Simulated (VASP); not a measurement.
# Zr3Nb6Ni11 in VASP: notebook

Runs on Zr3Nb6Ni11. Level: PBE. Tasks: single point.

Everything below comes from runs of VASP 6.6.1. Logs are shortened: lines on timing, memory, paths and dates and some standing lists are left out, and cuts for length are marked.

## 1. The cell of the first run

The cell holds a disordered packing, 20 atoms: a = 6.825 Å, b = 6.686 Å, c = 6.709 Å, α = 90.50°, β = 95.02°, γ = 92.34°.

## 2. Single point, PBE

INCAR

```
SYSTEM = Zr3Nb6Ni11
PREC = Accurate ; ENCUT = 400
EDIFF = 1E-6 ; ISMEAR = -1
SIGMA = 0.1887 ; LREAL = Auto
LASPH = .TRUE. ; NELM = 120
ALGO = Normal ; ISIF = 2
LWAVE = .FALSE. ; LCHARG = .FALSE.
GGA = PE ; NBANDS = 128
ISYM = -1 ; GGA_COMPAT = .FALSE.
```

KPOINTS

```
explicit points
1
Reciprocal
  0.25000000   0.25000000   0.25000000 1
```

POSCAR

```
Zr3Nb6Ni11
1.0
    6.8173460000     -0.1384310000     -0.2966090000
   -0.1384310000      6.6843640000     -0.0322140000
   -0.2966090000     -0.0322140000      6.7019700000
Ni Nb Zr
11 6 3
Direct
    0.7431595904      0.9731081436      0.2511243006
    0.4207484430      0.4393653512      0.6531727970
    0.6140070675      0.2050365151      0.8085331729
    0.8195478524      0.2107322377      0.5319474419
    0.5938039291      0.6109013873      0.0647659072
    0.8469356322      0.9877327066      0.8637176162
    0.7592084340      0.5882683930      0.4188578183
    0.6159595426      0.7591585847      0.7693368784
    0.5073384004      0.0139291411      0.5203354908
    0.1029254332      0.4728681654      0.4324166752
    0.4050989254      0.6918236211      0.3474159677
    0.8521388214      0.4489543726      0.7744774536
    0.8670562727      0.2993021781      0.1454099935
    0.4448864672      0.9703997186      0.0216634492
    0.0031920779      0.7097450587      0.1472166432
    0.2644499432      0.4808285245      0.0255730245
    0.4756285513      0.3129290245      0.2999245602
    0.1469438508      0.7544942254      0.6931909790
    0.1069512167      0.0518752999      0.2668101774
    0.1815578938      0.1427476880      0.7303428961
```

Potentials or basis: VASP PAW PBE potentials, release 64 (Ni, Nb_sv, Zr_sv).

Launch:

```bash
cat potpaw_PBE.64/Ni/POTCAR potpaw_PBE.64/Nb_sv/POTCAR potpaw_PBE.64/Zr_sv/POTCAR > POTCAR
mpirun -np 1 vasp_std > vasp.out
```

OUTCAR:

```text
SYSTEM = Zr3Nb6Ni11
   PREC = Accurate
   ENCUT = 400
   EDIFF = 1E-6
   ISMEAR = -1
   LREAL = Auto
   LASPH = .TRUE.
   NELM = 120
   ISIF = 2
   GGA = PE
   ISYM = -1

 ion  position               nearest neighbor table
   1  0.743  0.973  0.251-  13 2.44  14 2.44   4 2.46  19 2.51   9 2.54  15 2.68   6 2.75   7 2.82
                             5 2.83  17 3.01  11 3.03
   2  0.421  0.439  0.653-   3 2.29  10 2.54   8 2.55  17 2.57  20 2.60  11 2.67  16 2.82  18 2.90
                            12 2.98   7 3.05   9 3.07
   3  0.614  0.205  0.809-   6 2.21  12 2.28   2 2.29   9 2.35   4 2.42  14 2.45  13 2.77  20 2.96
                             8 2.99
   4  0.820  0.211  0.532-  12 2.26   3 2.42   9 2.45   1 2.46   7 2.68   6 2.69  10 2.69  13 2.71
                            20 2.76  17 2.81  19 2.98
   5  0.594  0.611  0.065-   8 2.24  16 2.37  11 2.45   7 2.55  14 2.66  17 2.69   1 2.83  15 2.85
                            13 2.88  12 2.97
   6  0.847  0.988  0.864-   8 2.20   3 2.21   4 2.69  20 2.70   1 2.75  13 2.79  15 2.84  18 2.93
                            14 3.03  19 3.12
   7  0.759  0.588  0.419-  10 2.49  11 2.55   5 2.55  12 2.60   4 2.68  17 2.68  15 2.68  13 2.82
                             1 2.82   8 2.87   2 3.05  18 3.24
   8  0.616  0.759  0.769-   6 2.20   5 2.24   9 2.49   2 2.55  14 2.58  12 2.68   7 2.87   3 2.99
                            11 3.08  18 3.20
   9  0.507  0.014  0.520-   3 2.35   4 2.45  11 2.48   8 2.49  17 2.50   1 2.54  20 2.89   2 3.07
                            19 3.11  18 3.25
  10  0.103  0.473  0.432-   7 2.49   2 2.54  18 2.55  15 2.56  11 2.59  13 2.63   4 2.69  12 2.98
                            17 3.00  19 3.02  20 3.02  16 3.03
  11  0.405  0.692  0.347-   5 2.45   9 2.48   7 2.55  10 2.59  17 2.62  16 2.65   2 2.67  14 2.91
                            15 2.95   1 3.03  18 3.07   8 3.08  19 3.23
  12  0.852  0.449  0.774-   4 2.26   3 2.28   7 2.60   8 2.68  13 2.69  18 2.90   5 2.97  10 2.98
                             2 2.98  20 3.13
  13  0.867  0.299  0.145-   1 2.44  19 2.47  10 2.63  12 2.69   4 2.71   3 2.77   6 2.79   7 2.82
                            15 2.86   5 2.88  17 2.95
  14  0.445  0.970  0.022-   1 2.44   3 2.45   8 2.58   5 2.66  20 2.82  11 2.91  17 2.93  19 3.01
                             6 3.03  18 3.16
  15  0.003  0.710  0.147-  19 2.47  10 2.56  16 2.58   1 2.68   7 2.68   6 2.84   5 2.85  13 2.86
                            11 2.95  18 3.29
  16  0.264  0.481  0.026-   5 2.37  17 2.54  15 2.58  11 2.65   2 2.82  18 2.97  20 3.00  10 3.03

  17  0.476  0.313  0.300-   9 2.50  16 2.54   2 2.57  11 2.62   7 2.68   5 2.69   4 2.81  14 2.93
                            13 2.95  19 2.99  10 3.00   1 3.01
  18  0.147  0.754  0.693-  10 2.55  20 2.60  12 2.90   2 2.90   6 2.93  16 2.97  11 3.07  14 3.16
                             8 3.20   7 3.24   9 3.25  15 3.29  19 3.50
  19  0.107  0.052  0.267-  13 2.47  15 2.47   1 2.51   4 2.98  17 2.99  14 3.01  10 3.02   9 3.11
                             6 3.12  20 3.16  11 3.23  18 3.50  20 3.73
  20  0.182  0.143  0.730-   2 2.60  18 2.60   6 2.70   4 2.76  14 2.82   9 2.89   3 2.96  16 3.00
                            10 3.02  12 3.13  19 3.16  19 3.73

IMPORTANT INFORMATION: All symmetrisations will be switched off!
NOSYMM: (Re-)initialisation of all symmetry stuff for point group C_1.

----------------------------------------------------------------------------------------

                                     Primitive cell

  volume of cell :     304.6800

  direct lattice vectors                    reciprocal lattice vectors
     6.817346000 -0.138431000 -0.296609000     0.147030873  0.003076393  0.006521931
    -0.138431000  6.684364000 -0.032214000     0.003076393  0.149670699  0.000855566
    -0.296609000 -0.032214000  6.701970000     0.006521931  0.000855566  0.149502613

  length of vectors
     6.825199376  6.685874884  6.708607644     0.147207599  0.149704757  0.149647248

  position of ions in fractional coordinates (direct lattice)
     0.743159590  0.973108144  0.251124301
     0.420748443  0.439365351  0.653172797
     0.614007067  0.205036515  0.808533173
     0.819547852  0.210732238  0.531947442
     0.593803929  0.610901387  0.064765907
     0.846935632  0.987732707  0.863717616
[... 12 lines left out ...]
     0.106951217  0.051875300  0.266810177
     0.181557894  0.142747688  0.730342896

  ion indices of the primitive-cell ions
   primitive index   ion index
                 1           1
                 2           2
                 3           3
                 4           4
                 5           5
                 6           6
[... 12 lines left out ...]
                19          19
                20          20

----------------------------------------------------------------------------------------

 KPOINTS: explicit points

Read explicit list of k-points.

 Found      1 k-points:

 Following reciprocal coordinates:
            Coordinates               Weight
  0.250000  0.250000  0.250000      1.000000
   k-points           NKPTS =      1   k-points in BZ     NKDIM =      1   number of bands    NBANDS=    128
   number of dos      NEDOS =    301   number of ions     NIONS =     20
   total plane-waves  NPLWV = 110592
   dimension x,y,z NGX =    48 NGY =   48 NGZ =   48
   dimension x,y,z NGXF=    96 NGYF=   96 NGZF=   96
   ions per type =              11   6   3
   NGX,Y,Z   is equivalent  to a cutoff of  11.69, 11.94, 11.89 a.u.
   NGXF,Y,Z  is equivalent  to a cutoff of  23.38, 23.87, 23.79 a.u.
 SYSTEM =  Zr3Nb6Ni11
   PREC   = accura    normal or accurate (medium, high low for compatibility)
   ISTART =      0    job   : 0-new  1-cont  2-samecut
   ICHARG =      2    charge: 1-file 2-atom 10-const
   ISPIN  =      1    spin polarized calculation?
   LNONCOLLINEAR =      F non collinear calculations
   LSORBIT =      F    spin-orbit coupling
   LASPH  =      T    aspherical Exc in radial PAW
   ENCUT  =  400.0 eV  29.40 Ry    5.42 a.u.  11.13 10.90 10.94*2*pi/ulx,y,z
   NELM   =    120;   NELMIN=  2; NELMDL= -5     # of ELM steps
   EDIFF  = 0.1E-05   stopping-criterion for ELM
   LREAL  =      T    real-space projection
   EDIFFG = 0.1E-04   stopping-criterion for IOM
   NSW    =      0    number of steps for IOM
   IBRION =     -1    ionic relax: 0-MD 1-quasi-New 2-CG
   NFREE  =      0    steps in history (QN), initial steepest desc. (CG)
   ISIF   =      2    stress and relaxation
   ISYM   =     -1    0-nonsym 1-usesym 2-fastsym
   POTIM  = 0.5000    time-step for ionic-motion
   TEBEG  =    0.0;   TEEND  =   0.0 temperature during run
   PSTRESS=    0.0 pullay stress
   NELECT =     224.0000    total number of electrons
   NUPDOWN=      -1.0000    fix difference up-down
   EMIN   =  10.00;   EMAX   =-10.00  energy-range for DOS
   EFERMI =   0.00;   METHOD = LEGACY
   ISMEAR =    -1;   SIGMA  =   0.19  broadening in eV -4-tet -1-fermi 0-gaus
   EFERMI_NEDOS =   21; number of points for ismear=-14 and -15
   IALGO  =     38    algorithm
   IMIX   =      4    mixing-type and parameters
     AMIX     =   0.40;   BMIX     =  1.00
     AMIX_MAG =   1.60;   BMIX_MAG =  1.00
  volume/ion in A,a.u.               =      15.23       102.80
  Fermi-wavevector in a.u.,A,eV,Ry     =   1.477552  2.792169 29.703704  2.183161
  Thomas-Fermi vector in A             =   2.591942
   LORBIT       =      0    0 simple, 1 ext, 2 COOP (PROOUT), +10 PAW based schemes
   GGA     = PE    functional components
   LHFCALC =     F    Hartree Fock is set to
   AEXX    =    0.0000 exact exchange contribution
   IVDW    =     0    specifies the selected vdW correction
   LEPSILON=     F    determine dielectric tensor
   LRPA    =     F    only Hartree local field effects (RPA)
 non-spin polarized calculation
  energy-cutoff  :      400.00
  volume of cell :      304.68
 maximum number of plane-waves:      5534
 NGX is ok and might be reduce to    48

 number of electron     223.9999972 magnetization

 Free energy of the ion-electron system (eV)
  ---------------------------------------------------
  ext. energy  EPLUGINS =         0.00000000
  ---------------------------------------------------
  free energy    TOTEN  =      -144.18902759 eV

  energy without entropy =     -141.48722664  energy(sigma->0) =     -142.83812711

 E-fermi :   9.7197     XC(G=0): -12.2842

 val. band max:        9.6838324668   @ k =   0.2500   0.2500   0.2500
 cond. band min:       9.8671195491   @ k =   0.2500   0.2500   0.2500
 fundamental gap:      0.1832870824
 Fermi energy:         9.7196973217

 k-point     1 :       0.2500    0.2500    0.2500
  band No.  band energies     occupation
      1     -45.2237      2.00000
      2     -45.1590      2.00000
      3     -45.1362      2.00000
      4     -44.9703      2.00000
      5     -44.9234      2.00000
      6     -44.8145      2.00000
[... 116 lines left out ...]
    123      10.9047      0.00374
    124      10.9615      0.00277
 [bands above 124 left out]

------------------------ aborting loop because EDIFF is reached ----------------------------------------

  FORCE on cell =-STRESS in cart. coord.  units (eV):
  Direction    XX          YY          ZZ          XY          YZ          ZX
  --------------------------------------------------------------------------------------
  -------------------------------------------------------------------------------------
  Total        2.9668731     15.5373810      0.5498770      0.9521404      0.2452851      7.5370764
  in kB       15.6014721     81.7042075      2.8915599      5.0068846      1.2898459     39.6341479
  external PRESSURE =      33.3990798 kB  Pullay stress =       0.0000000 kB

 VOLUME and BASIS-vectors are now :
 -----------------------------------------------------------------------------
  energy-cutoff  :      400.00
  volume of cell :      304.68
      direct lattice vectors                 reciprocal lattice vectors
     6.817346000 -0.138431000 -0.296609000     0.147030873  0.003076393  0.006521931
    -0.138431000  6.684364000 -0.032214000     0.003076393  0.149670699  0.000855566
    -0.296609000 -0.032214000  6.701970000     0.006521931  0.000855566  0.149502613

 POSITION                                       TOTAL-FORCE (eV/Angst)
 -----------------------------------------------------------------------------------
      4.85718      6.39364      1.43125        -1.028402     -1.779362      0.661472
      2.61383      2.85759      4.23859         0.063214      1.503570     -0.192928
      3.91770      1.25950      5.23004        -2.204635     -0.148542      0.476723
      5.40019      1.27802      3.31522         0.324782     -1.216033     -1.551545
      3.94439      3.99920      0.23825         1.476235     -0.445093      0.293171
      5.38093      6.45730      5.50558         1.857400     -0.196466      1.024958
[... 12 lines left out ...]
      0.64280      0.32335      1.75476         2.713590      0.250297      1.114073
      1.00136      0.90552      4.83629        -0.036835      1.931663      0.222102
 -----------------------------------------------------------------------------------
    total drift:                               -0.002178      0.005081      0.001773

  FREE ENERGIE OF THE ION-ELECTRON SYSTEM (eV)
  ---------------------------------------------------
  free  energy   TOTEN  =      -144.1890275921 eV

  energy  without entropy=     -141.4872266368  energy(sigma->0) =     -142.83812711
```

It took 6.3 min on 1 thread of Intel Xeon 8259CL, shared host; peak memory 0.34 GiB.

What came out:

```
Free energy   : -144.1890 eV
Pressure      : 3.3 GPa
Largest force : 3.322 eV/Å
```

Forces in eV/Å, atoms in the order of the input:
```
Ni  -1.028 -1.779  0.661
Ni   0.063  1.504 -0.193
Ni  -2.205 -0.149  0.477
Ni   0.325 -1.216 -1.552
Ni   1.476 -0.445  0.293
Ni   1.857 -0.196  1.025
Ni  -0.145  0.352  0.090
Ni  -0.663 -0.490 -1.830
Ni  -0.910 -0.446 -0.186
Ni   0.480 -1.092  0.042
Ni  -0.535  0.459  0.171
Nb   0.220  3.253  0.633
Nb  -1.220  2.320 -0.784
Nb   0.051 -1.285  0.699
Nb  -1.056 -0.463 -0.690
Nb  -0.722 -0.820 -1.052
Nb   0.595 -0.648  1.500
Zr   0.739 -1.040 -0.642
Zr   2.714  0.250  1.114
Zr  -0.037  1.932  0.222
```

Stress tensor (GPa, compression positive):
```
1.56 0.50 3.96
0.50 8.17 0.13
3.96 0.13 0.29
```

Levels at points of the mesh, in eV from the Fermi level:
```
           k point  band 111  band 112  band 113  band 114  band 115  band 116
(0.25, 0.25, 0.25)     -0.15     -0.06     -0.04      0.15      0.24      0.31
```

Caveat: the atoms stand as in a frame of molecular dynamics. Spin polarisation is off, so any magnetic state and its effect on volume and gap are missing.

[end of part 1 of 2]
